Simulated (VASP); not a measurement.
# K in VASP: relaxation of the atoms with PBE

Aim: the relaxation of the atoms of K with PBE.

Everything below comes from runs of VASP 6.6.1. Logs are shortened: lines on timing, memory, paths and dates and some standing lists are left out, and cuts for length are marked.

## Step 1: The cell of the first run

The cell holds a slab with vacuum, 5 atoms: a = 5.236 Å, b = 5.236 Å, c = 30.472 Å, α = 90.00°, β = 90.00°, γ = 90.00°.

## Step 2: Relaxation of the atoms, PBE

Contents of INCAR:

```
SYSTEM = K
PREC     = Accurate       ! precision mode
ENCUT    = 520            ! plane-wave cutoff, eV
EDIFF    = 1E-7           ! SCF threshold, eV
ISMEAR   = 0              ! smearing method
SIGMA    = 0.1            ! smearing width, eV
LREAL    = .False.        ! projectors in reciprocal space
LASPH    = .True.         ! aspherical terms in the spheres
NELM     = 100            ! most SCF steps
ALGO     = Fast           ! electronic algorithm
ISIF     = 2              ! what is computed and relaxed
LWAVE    = .False.        ! write WAVECAR
LCHARG   = .False.        ! write CHGCAR
LDIPOL   = .True.       
IDIPOL   = 3            
DIPOL    = 0.5 0.5 0.500
GGA      = PE             ! functional
IBRION   = 2              ! ionic algorithm
NSW      = 60             ! ionic steps
EDIFFG   = -0.04          ! ionic threshold
```

Contents of KPOINTS:

```
Automatic mesh
0
Gamma
  5 5 1
  0 0 0
```

Contents of POSCAR:

```
K
1.0
    5.2360000000      0.0000000000      0.0000000000
    0.0000000000      5.2360000000      0.0000000000
    0.0000000000      0.0000000000     30.4719998917
K
5
Selective dynamics
Direct
    0.5000000000      0.5000000000      0.3281701246  F F F
    0.0000000000      0.0000000000      0.4140850576  F F F
    0.5000000000      0.5000000000      0.5000000000  T T T
    0.0000000000      0.0000000000      0.5859149424  T T T
    0.5000000000      0.5000000000      0.6718298754  T T T
```

Potentials or basis: VASP PAW PBE potentials, release 64 (K_sv).

Run with:

```sh
cat potpaw_PBE.64/K_sv/POTCAR > POTCAR
mpirun -np 1 vasp_std > vasp.out
```

OUTCAR:

```text
SYSTEM = K
   PREC = Accurate
   ENCUT = 520
   EDIFF = 1E-7
   ISMEAR = 0
   LREAL = .False.
   LASPH = .True.
   NELM = 100
   ISIF = 2
   GGA = PE
   IBRION = 2
   NSW = 60
   EDIFFG = -0.04

 ion  position               nearest neighbor table
   1  0.500  0.500  0.328-
   2  0.000  0.000  0.414-
   3  0.500  0.500  0.500-
   4  0.000  0.000  0.586-
   5  0.500  0.500  0.672-

  LATTYP: Found a simple tetragonal cell.
 ALAT       =     5.2360000000
 C/A-ratio  =     5.8197096814

  Lattice vectors:

 A1 = (   5.2360000000,   0.0000000000,   0.0000000000)
 A2 = (   0.0000000000,   5.2360000000,   0.0000000000)
 A3 = (   0.0000000000,   0.0000000000,  30.4719998917)

Analysis of symmetry for initial positions (statically):
=====================================================================
 Subroutine PRICEL returns:
 Original cell was already a primitive cell.

 Routine SETGRP: Setting up the symmetry group for a
 simple tetragonal supercell.

 Subroutine GETGRP returns: Found 16 space group operations
 (whereof 16 operations were pure point group operations)
 out of a pool of 16 trial point group operations.

The static configuration has the point symmetry D_4h.

Analysis of symmetry for dynamics (positions and initial velocities):
=====================================================================
 Subroutine PRICEL returns:
 Original cell was already a primitive cell.

 Routine SETGRP: Setting up the symmetry group for a
 simple tetragonal supercell.

 Subroutine GETGRP returns: Found 16 space group operations
 (whereof 16 operations were pure point group operations)
 out of a pool of 16 trial point group operations.

The dynamic configuration has the point symmetry D_4h.

Analysis of constrained symmetry for selective dynamics:
=====================================================================
 Subroutine PRICEL returns:
 Original cell was already a primitive cell.

 Routine SETGRP: Setting up the symmetry group for a
 simple tetragonal supercell.

 Subroutine GETGRP returns: Found  8 space group operations
 (whereof  8 operations were pure point group operations)
 out of a pool of 16 trial point group operations.

The constrained configuration has the point symmetry C_4v.

 Subroutine INISYM returns: Found  8 space group operations
 (whereof  8 operations are pure point group operations),
 and found     1 'primitive' translations

----------------------------------------------------------------------------------------

                                     Primitive cell

  volume of cell :     835.4111

  direct lattice vectors                    reciprocal lattice vectors
     5.236000000  0.000000000  0.000000000     0.190985485  0.000000000  0.000000000
     0.000000000  5.236000000  0.000000000     0.000000000  0.190985485  0.000000000
     0.000000000  0.000000000 30.471999892     0.000000000  0.000000000  0.032817012

  length of vectors
     5.236000000  5.236000000 30.471999892     0.190985485  0.190985485  0.032817012

  position of ions in fractional coordinates (direct lattice)
     0.500000000  0.500000000  0.328170125
     0.000000000  0.000000000  0.414085058
     0.500000000  0.500000000  0.500000000
     0.000000000  0.000000000  0.585914942
     0.500000000  0.500000000  0.671829875

  ion indices of the primitive-cell ions
   primitive index   ion index
                 1           1
                 2           2
                 3           3
                 4           4
                 5           5

----------------------------------------------------------------------------------------

 KPOINTS: Automatic mesh

Automatic generation of k-mesh.
 Grid dimensions read from file:
 generate k-points for:    5    5    1

 Generating k-lattice:

  Cartesian coordinates                     Fractional coordinates (reciprocal lattice)
     0.038197097  0.000000000  0.000000000     0.200000000  0.000000000  0.000000000
     0.000000000  0.038197097  0.000000000     0.000000000  0.200000000  0.000000000
     0.000000000  0.000000000  0.032817012     0.000000000  0.000000000  1.000000000

  Length of vectors
     0.038197097  0.038197097  0.032817012

  Shift w.r.t. Gamma in fractional coordinates (k-lattice)
     0.000000000  0.000000000  0.000000000

 Subroutine IBZKPT returns following result:
 ===========================================

 Found      6 irreducible k-points:

 Following reciprocal coordinates:
            Coordinates               Weight
  0.000000  0.000000  0.000000      1.000000
  0.200000  0.000000  0.000000      4.000000
  0.400000  0.000000  0.000000      4.000000
  0.200000  0.200000  0.000000      4.000000
  0.400000  0.200000  0.000000      8.000000
  0.400000  0.400000  0.000000      4.000000
   k-points           NKPTS =      6   k-points in BZ     NKDIM =      6   number of bands    NBANDS=     27
   number of dos      NEDOS =    301   number of ions     NIONS =      5
   total plane-waves  NPLWV = 384000
   dimension x,y,z NGX =    40 NGY =   40 NGZ =  240
   dimension x,y,z NGXF=    80 NGYF=   80 NGZF=  480
   ions per type =               5
   NGX,Y,Z   is equivalent  to a cutoff of  12.70, 12.70, 13.09 a.u.
   NGXF,Y,Z  is equivalent  to a cutoff of  25.40, 25.40, 26.19 a.u.
 SYSTEM =  K
   PREC   = accura    normal or accurate (medium, high low for compatibility)
   ISTART =      0    job   : 0-new  1-cont  2-samecut
   ICHARG =      2    charge: 1-file 2-atom 10-const
   ISPIN  =      1    spin polarized calculation?
   LNONCOLLINEAR =      F non collinear calculations
   LSORBIT =      F    spin-orbit coupling
   LASPH  =      T    aspherical Exc in radial PAW
   ENCUT  =  520.0 eV  38.22 Ry    6.18 a.u.   9.74  9.74 56.66*2*pi/ulx,y,z
   NELM   =    100;   NELMIN=  2; NELMDL= -5     # of ELM steps
   EDIFF  = 0.1E-06   stopping-criterion for ELM
   LREAL  =      F    real-space projection
   EDIFFG = -.4E-01   stopping-criterion for IOM
   NSW    =     60    number of steps for IOM
   IBRION =      2    ionic relax: 0-MD 1-quasi-New 2-CG
   NFREE  =      1    steps in history (QN), initial steepest desc. (CG)
   ISIF   =      2    stress and relaxation
   ISYM   =      2    0-nonsym 1-usesym 2-fastsym
   POTIM  = 0.5000    time-step for ionic-motion
   TEBEG  =    0.0;   TEEND  =   0.0 temperature during run
   PSTRESS=    0.0 pullay stress
   NELECT =      45.0000    total number of electrons
   NUPDOWN=      -1.0000    fix difference up-down
   EMIN   =  10.00;   EMAX   =-10.00  energy-range for DOS
   EFERMI =   0.00;   METHOD = LEGACY
   ISMEAR =     0;   SIGMA  =   0.10  broadening in eV -4-tet -1-fermi 0-gaus
   EFERMI_NEDOS =   21; number of points for ismear=-14 and -15
   IALGO  =     68    algorithm
   IMIX   =      4    mixing-type and parameters
     AMIX     =   0.40;   BMIX     =  1.00
     AMIX_MAG =   1.60;   BMIX_MAG =  1.00
  volume/ion in A,a.u.               =     167.08      1127.53
  Fermi-wavevector in a.u.,A,eV,Ry     =   0.618271  1.168363  5.200951  0.382259
  Thomas-Fermi vector in A             =   1.676654
   LORBIT       =      0    0 simple, 1 ext, 2 COOP (PROOUT), +10 PAW based schemes
   GGA     = PE    functional components
   LHFCALC =     F    Hartree Fock is set to
   AEXX    =    0.0000 exact exchange contribution
   IVDW    =     0    specifies the selected vdW correction
   LEPSILON=     F    determine dielectric tensor
   LRPA    =     F    only Hartree local field effects (RPA)
 conjugate gradient relaxation of ions
 non-spin polarized calculation
 RMM-DIIS sequential band-by-band and
 Gauss-broadening in eV      SIGMA  =   0.10
  energy-cutoff  :      520.00
  volume of cell :      835.41
 maximum number of plane-waves:     22533
 NGX is ok and might be reduce to    40

 dipolmoment           0.000000      0.000000     -0.000003 electrons x Angstroem

 number of electron      44.9999992 magnetization

 dipolmoment           0.000000      0.000000      0.000001 electrons x Angstroem

 Free energy of the ion-electron system (eV)
  ---------------------------------------------------
  ext. energy  EPLUGINS =         0.00000000
  ---------------------------------------------------
  free energy    TOTEN  =        -4.83470585 eV

  energy without entropy =       -4.81375452  energy(sigma->0) =       -4.82423018

 E-fermi :  -1.1622     XC(G=0):  -2.9641

 val. band max:       -1.1927456282   @ k =   0.4000   0.0000   0.0000
 cond. band min:      -1.0340328378   @ k =   0.4000   0.2000   0.0000
 fundamental gap:      0.1587127904
 Fermi energy:        -1.1621573084

 k-point     1 :       0.0000    0.0000    0.0000
  band No.  band energies     occupation
      1     -33.7102      2.00000
      2     -33.7102      2.00000
      3     -33.3721      2.00000
      4     -33.3715      2.00000
      5     -33.3545      2.00000
      6     -17.2012      2.00000
[... 19 lines left out ...]
     26       0.5273      0.00000
     27       0.6738      0.00000

 k-point     2 :       0.2000    0.0000    0.0000
  band No.  band energies     occupation
      1     -33.7101      2.00000
      2     -33.7101      2.00000
      3     -33.3718      2.00000
      4     -33.3714      2.00000
      5     -33.3546      2.00000
      6     -17.2011      2.00000
[... 19 lines left out ...]
     26      -0.0127      0.00000
     27       0.3318      0.00000

 k-point     3 :       0.4000    0.0000    0.0000
  band No.  band energies     occupation
      1     -33.7100      2.00000
      2     -33.7100      2.00000
      3     -33.3714      2.00000
      4     -33.3712      2.00000
      5     -33.3547      2.00000
      6     -17.2008      2.00000
[... 19 lines left out ...]
     26      -0.4124      0.00000
     27      -0.1797      0.00000

 k-point     4 :       0.2000    0.2000    0.0000
  band No.  band energies     occupation
      1     -33.7100      2.00000
      2     -33.7100      2.00000
      3     -33.3716      2.00000
      4     -33.3713      2.00000
      5     -33.3546      2.00000
      6     -17.2008      2.00000
[... 19 lines left out ...]
     26       0.0360      0.00000
     27       0.3424      0.00000

 k-point     5 :       0.4000    0.2000    0.0000
  band No.  band energies     occupation
      1     -33.7099      2.00000
      2     -33.7099      2.00000
      3     -33.3713      2.00000
      4     -33.3712      2.00000
      5     -33.3547      2.00000
      6     -17.2002      2.00000
[... 19 lines left out ...]
     26      -0.2265      0.00000
     27       0.0046      0.00000

 k-point     6 :       0.4000    0.4000    0.0000
  band No.  band energies     occupation
      1     -33.7097      2.00000
      2     -33.7097      2.00000
      3     -33.3711      2.00000
      4     -33.3710      2.00000
      5     -33.3545      2.00000
      6     -17.1993      2.00000
[... 19 lines left out ...]
     26      -0.1282      0.00000
     27      -0.0458      0.00000

------------------------ aborting loop because EDIFF is reached ----------------------------------------

 vacuum level on the upper side and lower side of the slab       (xc-potential included)        -0.082        -0.082

  FORCE on cell =-STRESS in cart. coord.  units (eV):
  Direction    XX          YY          ZZ          XY          YZ          ZX
  --------------------------------------------------------------------------------------
  -------------------------------------------------------------------------------------
  Total       -0.3059835     -0.3059835      0.1288444      0.0000000      0.0000000      0.0000000
  in kB       -0.5868247     -0.5868247      0.2471017      0.0000000      0.0000000      0.0000000
  external PRESSURE =      -0.3088492 kB  Pullay stress =       0.0000000 kB

 VOLUME and BASIS-vectors are now :
 -----------------------------------------------------------------------------
  energy-cutoff  :      520.00
  volume of cell :      835.41
      direct lattice vectors                 reciprocal lattice vectors
     5.236000000  0.000000000  0.000000000     0.190985485  0.000000000  0.000000000
     0.000000000  5.236000000  0.000000000     0.000000000  0.190985485  0.000000000
     0.000000000  0.000000000 30.471999892     0.000000000  0.000000000  0.032817012

 POSITION                                       TOTAL-FORCE (eV/Angst)
 -----------------------------------------------------------------------------------
      2.61800      2.61800     10.00000         0.000000     -0.000000     -0.025204
      0.00000      0.00000     12.61800         0.000000      0.000000      0.020087
      2.61800      2.61800     15.23600         0.000000     -0.000000     -0.000002
      0.00000      0.00000     17.85400         0.000000      0.000000     -0.020101
      2.61800      2.61800     20.47200         0.000000      0.000000      0.025221
 -----------------------------------------------------------------------------------
    total drift:                                0.000000     -0.000000      0.000012

  FREE ENERGIE OF THE ION-ELECTRON SYSTEM (eV)
  ---------------------------------------------------
  free  energy   TOTEN  =        -4.8347058468 eV

  energy  without entropy=       -4.8137545224  energy(sigma->0) =       -4.82423018

 reached required accuracy - stopping structural energy minimisation

 vacuum level on the upper side and lower side of the slab         0.904         0.904
```

It took 8.1 min on 1 thread of Oxide Virtual Turin-like, shared host; peak memory 0.75 GiB.

What came out:

| Item | Value |
| --- | --- |
| Free energy | -4.8347 eV |
| Band gap on the k mesh | zero (an odd number of electrons rules out a gap without spin polarisation) |

Final structure:
```xyz
5
Lattice="5.2360 0.0000 0.0000 0.0000 5.2360 0.0000 0.0000 0.0000 30.4720" Properties=species:S:1:pos:R:3 pbc="T T T"
K     2.6180    2.6180   10.0000
K     0.0000    0.0000   12.6180
K     2.6180    2.6180   15.2360
K     0.0000    0.0000   17.8540
K     2.6180    2.6180   20.4720
```

Caveat: the relaxation stopped at its first step, so nothing moved.

The gap in the log of VASP goes by the Fermi energy; the results here count the filled bands.